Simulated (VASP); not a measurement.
# AcP: single point with PBEsol

AcP:

```
Ac P
1.0
     0.00000    3.12310    3.12310
     3.12310    0.00000    3.12310
     3.12310    3.12310    0.00000
Ac P
1 1
Direct
  0.50000 0.50000 0.50000
  0.00000 0.00000 0.00000
```

| Property | Result |
| --- | --- |
| Program | VASP 6.6.1 |
| Task | single point |
| Functional | PBEsol |
| Potentials or basis | VASP PAW PBE potentials, release 64 (Ac, P) |
| Cutoff | 500 eV |
| k mesh | 6 × 6 × 6 |
| Occupations | gaussian, width 0.05 eV |
| Spin | no spin polarisation |

The pressure is -0.7 GPa. The band gap on the k mesh is zero (bands 8 and 9 overlap by 0.06 eV).

Levels at points of the mesh, in eV from the Fermi level:
```
           k point  band 4  band 5  band 6  band 7  band 8  band 9  band 10  band 11  band 12  band 13
(0.00, 0.00, 0.00)  -13.74   -9.17    0.03    0.03    0.03    1.96     1.96     1.96     2.92     3.05
(0.50, 0.00, 0.00)  -13.80   -7.49   -3.21   -1.59   -1.59    3.43     4.92     4.97     4.97     5.11
(0.50, 0.50, 0.00)  -13.98   -8.72   -0.60   -0.07   -0.07   -0.03     4.44     4.74     5.64     5.85
```

Run time: 11 s on 1 thread of Intel(R) Xeon(R) Platinum 8488C (Sapphire Rapids) (shared host), peak memory 0.18 GiB.

Caveat: the PAW data sets were made with another functional, which shifts forces and pressure a little; spin-orbit coupling is left out, which moves the levels of the heavy elements.
